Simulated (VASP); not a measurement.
# ZnB15As16 (a cell with a defect) in VASP: single point with r2SCAN

Aim: the single point of ZnB15As16 (a cell with a defect) with r2SCAN.

All numbers are computed with VASP 6.6.1; they aren't measurements. Logs are shortened: lines on timing, memory, paths and dates and some standing lists are left out, and cuts for length are marked.

## 1. The cell of the first run

The cell holds a defect, 32 atoms: a = 8.330 Å, b = 8.330 Å, c = 8.330 Å, α = 109.47°, β = 109.47°, γ = 109.47°.

## 2. Single point, r2SCAN

Input file POSCAR:

```
ZnB15As16
1.0
   -4.8093417967      4.8093417967     -4.8093417967
    4.8093417967      4.8093417967      4.8093417967
    4.8093417967     -4.8093417967     -4.8093417967
B Zn As
15 1 16
Direct
   -0.0021055340     -0.0011325685      0.7489837221
   -0.0077962234      0.2451749316      0.4943172740
   -0.0020476528      0.4998641169      0.2480347681
    0.0001323232      0.7532730168      0.0024042212
    0.2431761360     -0.0098884186      0.4927863349
    0.2432633815      0.2437580729      0.2393394608
    0.2468029705      0.4998633690      0.0038311228
    0.2468554719      0.7546433056      0.7489649724
    0.4988730153      0.0008610687      0.2499896047
    0.4993755189      0.2463333533      0.0052237686
    0.4993735604      0.7560909295      0.4954663186
    0.7529144210      0.0096883518      0.0025352609
    0.7467562007      0.2464082357      0.7489779889
    0.7469299349      0.4998158618      0.4954956086
    0.7529035125      0.7533372585      0.2587027451
    0.4868945037      0.4999379808      0.7490395240
   -0.0030547666     -0.0003128316     -0.0056581500
    0.0048243816      0.2488465633      0.7489570755
    0.0049191504      0.4998611702      0.4979640055
   -0.0030799106      0.7451231475      0.2487924500
    0.2481280288      0.0031099271      0.7490243279
    0.2267564645      0.2203565711      0.4695795525
    0.2481110930      0.4998678257      0.2522862908
    0.2558323126      0.7507989382     -0.0000939407
    0.4971354072      0.0000134440      0.4944890533
    0.4971608255      0.2453831100      0.2492194116
    0.5060492580      0.4997447948      0.0283212195
    0.5061796139      0.7792602109      0.7489960226
    0.7448409338     -0.0034640605      0.2457105213
    0.7516611302      0.2546097313      0.0035064209
    0.7840209680      0.4997766940      0.7488639611
    0.7515720617      0.7542505614      0.5036947769
```

Input file INCAR.step1:

```
SYSTEM = ZnB15As16
PREC = Accurate ; ENCUT = 460
ISMEAR = -1 ; SIGMA = 0.01
LREAL = Auto ; LASPH = .True.
NELM = 120 ; NBANDS = 90
NELECT = 136.0 ; GGA = PE
ALGO = Normal ; EDIFF = 1E-5
LWAVE = .True. ; LCHARG = .False.
GGA_COMPAT = .False.
```

Input file INCAR.step2:

```
SYSTEM = ZnB15As16
PREC = Accurate ; ENCUT = 460
EDIFF = 1E-6 ; ISMEAR = -1
SIGMA = 0.01 ; LREAL = Auto
LASPH = .True. ; NELM = 120
ALGO = Normal ; ISIF = 2
LWAVE = .False. ; LCHARG = .False.
METAGGA = R2SCAN ; LMIXTAU = .True.
NBANDS = 90 ; NELECT = 136.0
ISTART = 1 ; GGA_COMPAT = .False.
```

Input file KPOINTS:

```
Automatic mesh
0
Gamma
  1 1 1
  0.25 0.25 0.25
```

Potentials or basis: VASP PAW PBE potentials, release 64 (B, Zn, As).

Launch:

```console
> cat potpaw_PBE.64/B/POTCAR potpaw_PBE.64/Zn/POTCAR potpaw_PBE.64/As/POTCAR > POTCAR
> cp INCAR.step1 INCAR
> mpirun -np 1 vasp_std > vasp.out
> cp INCAR.step2 INCAR
> mpirun -np 1 vasp_std > vasp.out
```

OUTCAR:

```text
SYSTEM = ZnB15As16
   PREC = Accurate
   ENCUT = 460
   EDIFF = 1E-6
   ISMEAR = -1
   LREAL = Auto
   LASPH = .True.
   NELM = 120
   ISIF = 2
   METAGGA = R2SCAN
   NELECT = 136.0
   ISTART = 1

 ion  position               nearest neighbor table
   1  0.998  0.999  0.749-  17 2.04  32 2.04  18 2.06  21 2.07
   2  0.992  0.245  0.494-  29 2.07  18 2.08  19 2.08  22 2.10
   3  0.998  0.500  0.248-  20 2.04  30 2.04  19 2.06  23 2.07
   4  0.000  0.753  0.002-  31 2.03  17 2.08  20 2.08  24 2.14
   5  0.243  0.990  0.493-  22 2.03  20 2.04  25 2.08  21 2.09
   6  0.243  0.244  0.239-  22 2.04  17 2.04  26 2.08  23 2.09
[... 24 lines left out ...]
  31  0.784  0.500  0.749-  13 2.03  14 2.03   4 2.03  16 2.48
  32  0.752  0.754  0.504-  15 2.04   1 2.04  11 2.08  14 2.08

  LATTYP: Found a body centered cubic cell.
 ALAT       =     9.6186835934

  Lattice vectors:

 A1 = (  -4.8093417967,   4.8093417967,  -4.8093417967)
 A2 = (   4.8093417967,   4.8093417967,   4.8093417967)
 A3 = (   4.8093417967,  -4.8093417967,  -4.8093417967)

Analysis of symmetry for initial positions (statically):
=====================================================================
 Subroutine PRICEL returns:
 Original cell was already a primitive cell.

 Routine SETGRP: Setting up the symmetry group for a
 body centered cubic supercell.

 Subroutine GETGRP returns: Found  1 space group operations
 (whereof  1 operations were pure point group operations)
 out of a pool of 48 trial point group operations.

The static configuration has the point symmetry C_1 .

Analysis of symmetry for dynamics (positions and initial velocities):
=====================================================================
 Subroutine PRICEL returns:
 Original cell was already a primitive cell.

 Routine SETGRP: Setting up the symmetry group for a
 body centered cubic supercell.

 Subroutine GETGRP returns: Found  1 space group operations
 (whereof  1 operations were pure point group operations)
 out of a pool of 48 trial point group operations.

The dynamic configuration has the point symmetry C_1 .

 Subroutine INISYM returns: Found  1 space group operations
 (whereof  1 operations are pure point group operations),
 and found     1 'primitive' translations

----------------------------------------------------------------------------------------

                                     Primitive cell

  volume of cell :     444.9558

  direct lattice vectors                    reciprocal lattice vectors
    -4.809341797  4.809341797 -4.809341797     0.000000000  0.103964330 -0.103964330
     4.809341797  4.809341797  4.809341797     0.103964330  0.103964330  0.000000000
     4.809341797 -4.809341797 -4.809341797     0.103964330  0.000000000 -0.103964330

  length of vectors
     8.330024343  8.330024343  8.330024343     0.147027766  0.147027766  0.147027766

  position of ions in fractional coordinates (direct lattice)
     0.997894466  0.998867432  0.748983722
     0.992203777  0.245174932  0.494317274
     0.997952347  0.499864117  0.248034768
     0.000132323  0.753273017  0.002404221
     0.243176136  0.990111581  0.492786335
     0.243263382  0.243758073  0.239339461
[... 24 lines left out ...]
     0.784020968  0.499776694  0.748863961
     0.751572062  0.754250561  0.503694777

  ion indices of the primitive-cell ions
   primitive index   ion index
                 1           1
                 2           2
                 3           3
                 4           4
                 5           5
                 6           6
[... 24 lines left out ...]
                31          31
                32          32

----------------------------------------------------------------------------------------

 KPOINTS: Automatic mesh

Automatic generation of k-mesh.
 Grid dimensions read from file:
 generate k-points for:    1    1    1

 Generating k-lattice:

  Cartesian coordinates                     Fractional coordinates (reciprocal lattice)
     0.000000000  0.103964330 -0.103964330     1.000000000  0.000000000  0.000000000
     0.103964330  0.103964330  0.000000000     0.000000000  1.000000000  0.000000000
     0.103964330  0.000000000 -0.103964330     0.000000000  0.000000000  1.000000000

  Length of vectors
     0.147027766  0.147027766  0.147027766

  Shift w.r.t. Gamma in fractional coordinates (k-lattice)
     0.250000000  0.250000000  0.250000000

 Subroutine IBZKPT returns following result:
 ===========================================

 Found      1 irreducible k-points:

 Following reciprocal coordinates:
            Coordinates               Weight
  0.250000  0.250000  0.250000      2.000000
   k-points           NKPTS =      1   k-points in BZ     NKDIM =      1   number of bands    NBANDS=     90
   number of dos      NEDOS =    301   number of ions     NIONS =     32
   total plane-waves  NPLWV = 216000
   dimension x,y,z NGX =    60 NGY =   60 NGZ =   60
   dimension x,y,z NGXF=   120 NGYF=  120 NGZF=  120
   ions per type =              15   1  16
   NGX,Y,Z   is equivalent  to a cutoff of  11.97, 11.97, 11.97 a.u.
   NGXF,Y,Z  is equivalent  to a cutoff of  23.95, 23.95, 23.95 a.u.
 SYSTEM =  ZnB15As16
   PREC   = accura    normal or accurate (medium, high low for compatibility)
   ISTART =      1    job   : 0-new  1-cont  2-samecut
   ICHARG =      0    charge: 1-file 2-atom 10-const
   ISPIN  =      1    spin polarized calculation?
   LNONCOLLINEAR =      F non collinear calculations
   LSORBIT =      F    spin-orbit coupling
   LASPH  =      T    aspherical Exc in radial PAW
   ENCUT  =  460.0 eV  33.81 Ry    5.81 a.u.  14.57 14.57 14.57*2*pi/ulx,y,z
   NELM   =    120;   NELMIN=  2; NELMDL=  0     # of ELM steps
   EDIFF  = 0.1E-05   stopping-criterion for ELM
   LREAL  =      T    real-space projection
   EDIFFG = 0.1E-04   stopping-criterion for IOM
   NSW    =      0    number of steps for IOM
   IBRION =     -1    ionic relax: 0-MD 1-quasi-New 2-CG
   NFREE  =      0    steps in history (QN), initial steepest desc. (CG)
   ISIF   =      2    stress and relaxation
   ISYM   =      2    0-nonsym 1-usesym 2-fastsym
   POTIM  = 0.5000    time-step for ionic-motion
   TEBEG  =    0.0;   TEEND  =   0.0 temperature during run
   PSTRESS=    0.0 pullay stress
   NELECT =     136.0000    total number of electrons
   NUPDOWN=      -1.0000    fix difference up-down
   EMIN   =  10.00;   EMAX   =-10.00  energy-range for DOS
   EFERMI =   0.00;   METHOD = LEGACY
   ISMEAR =    -1;   SIGMA  =   0.01  broadening in eV -4-tet -1-fermi 0-gaus
   EFERMI_NEDOS =   21; number of points for ismear=-14 and -15
   IALGO  =     38    algorithm
   IMIX   =      4    mixing-type and parameters
     AMIX     =   0.40;   BMIX     =  1.00
     AMIX_MAG =   1.60;   BMIX_MAG =  1.00
  volume/ion in A,a.u.               =      13.90        93.83
  Fermi-wavevector in a.u.,A,eV,Ry     =   1.102763  2.083920 16.545856  1.216086
  Thomas-Fermi vector in A             =   2.239211
   LORBIT       =      0    0 simple, 1 ext, 2 COOP (PROOUT), +10 PAW based schemes
   METAGGA = R2SCAN    functional components
   LHFCALC =     F    Hartree Fock is set to
   AEXX    =    0.0000 exact exchange contribution
   IVDW    =     0    specifies the selected vdW correction
   LEPSILON=     F    determine dielectric tensor
   LRPA    =     F    only Hartree local field effects (RPA)
 non-spin polarized calculation
  energy-cutoff  :      460.00
  volume of cell :      444.96
 maximum number of plane-waves:      9976
 NGX is ok and might be reduce to    60
   NGX = 29   NGY = 29   NGZ = 29

 number of electron     136.0000001 magnetization

 Free energy of the ion-electron system (eV)
  ---------------------------------------------------
  ext. energy  EPLUGINS =         0.00000000
  ---------------------------------------------------
  free energy    TOTEN  =      -358.87619560 eV

  energy without entropy =     -358.87605352  energy(sigma->0) =     -358.87612456

 E-fermi :   5.4674     XC(G=0): -11.0943

 val. band max:        5.3834770880   @ k =   0.2500   0.2500   0.2500
 cond. band min:       5.5459602336   @ k =   0.2500   0.2500   0.2500
 fundamental gap:      0.1624831456
 Fermi energy:         5.4673721843

 k-point     1 :       0.2500    0.2500    0.2500
  band No.  band energies     occupation
      1      -9.3284      2.00000
      2      -9.1964      2.00000
      3      -9.1959      2.00000
      4      -8.9103      2.00000
      5      -7.1611      2.00000
      6      -6.9373      2.00000
[... 72 lines left out ...]
     79       8.6475      0.00000
     80       8.8377      0.00000
 [bands above 80 left out]

------------------------ aborting loop because EDIFF is reached ----------------------------------------

  FORCE on cell =-STRESS in cart. coord.  units (eV):
  Direction    XX          YY          ZZ          XY          YZ          ZX
  --------------------------------------------------------------------------------------
  -------------------------------------------------------------------------------------
  Total       -2.7668109     -2.8742446     -2.9227652      4.6654200      4.7727877     -4.6595231
  in kB       -9.9626102    -10.3494527    -10.5241636     16.7990378     17.1856426    -16.7778044
  external PRESSURE =     -10.2787422 kB  Pullay stress =       0.0000000 kB

 VOLUME and BASIS-vectors are now :
 -----------------------------------------------------------------------------
  energy-cutoff  :      460.00
  volume of cell :      444.96
      direct lattice vectors                 reciprocal lattice vectors
    -4.809341797  4.809341797 -4.809341797     0.000000000  0.103964330 -0.103964330
     4.809341797  4.809341797  4.809341797     0.103964330  0.103964330  0.000000000
     4.809341797 -4.809341797 -4.809341797     0.103964330  0.000000000 -0.103964330

 POSITION                                       TOTAL-FORCE (eV/Angst)
 -----------------------------------------------------------------------------------
      3.60680      6.00099     -3.59744        -0.003858     -0.017008     -0.002688
     -1.21538      3.57364     -5.97006        -0.014232     -0.008961      0.009611
     -1.20259      6.01063     -3.58836        -0.004246      0.002842      0.015285
      3.63367      3.61182      3.61055        -0.007066     -0.014149      0.013086
      5.96225      3.56132      1.22229        -0.000082      0.000821      0.025932
      1.15344      1.19119     -1.14869        -0.002758     -0.039750     -0.005700
[... 24 lines left out ...]
      2.23451      2.57268     -4.96857         0.051152     -0.049668      0.043303
      2.43532      4.81958     -2.40956        -0.005585      0.034628     -0.011289
 -----------------------------------------------------------------------------------
    total drift:                                0.011290     -0.010842      0.013176

  FREE ENERGIE OF THE ION-ELECTRON SYSTEM (eV)
  ---------------------------------------------------
  free  energy   TOTEN  =      -358.8761956007 eV

  energy  without entropy=     -358.8760535184  energy(sigma->0) =     -358.87612456
```

Run time: 5.4 min. Hardware: 1 thread of Intel Xeon (Emerald Rapids), shared host; peak memory 0.55 GiB.

What came out:

```yaml
Free_energy: -358.8762 eV
Largest_force: 0.163 eV/Å
```

Forces on the atoms (eV/Å):
```
B   -0.004 -0.017 -0.003
B   -0.014 -0.009  0.010
B   -0.004  0.003  0.015
B   -0.007 -0.014  0.013
B    0.000  0.001  0.026
B   -0.003 -0.040 -0.006
B   -0.002 -0.005 -0.009
B    0.004  0.010  0.004
B    0.010  0.002 -0.003
B    0.027  0.002 -0.001
B    0.026 -0.006 -0.010
B   -0.007 -0.005  0.027
B    0.012  0.008  0.013
B    0.020 -0.019 -0.005
B    0.000 -0.042 -0.001
Zn   0.021 -0.030  0.035
As  -0.019  0.026 -0.005
As  -0.006 -0.001 -0.018
As  -0.008  0.008 -0.001
As  -0.016  0.008 -0.019
As  -0.001 -0.020  0.004
As   0.101  0.096 -0.084
As   0.002  0.005  0.023
As   0.005  0.008 -0.013
As  -0.018  0.020 -0.004
As  -0.023  0.007 -0.017
As  -0.080  0.097  0.100
As  -0.083 -0.097 -0.086
As   0.023  0.008  0.001
As  -0.004  0.011 -0.019
As   0.051 -0.050  0.043
As  -0.006  0.035 -0.011
```

Caveat: the k points lie up to 0.92 Å⁻¹ apart, too coarse for converged energies, forces and pressures; the cell carries a net charge on a neutralising background, which shifts energy and pressure; the cell is charged against a uniform background, so pressure and absolute levels hang on convention; the PAW data sets were made with another functional, which shifts forces and pressure a little.
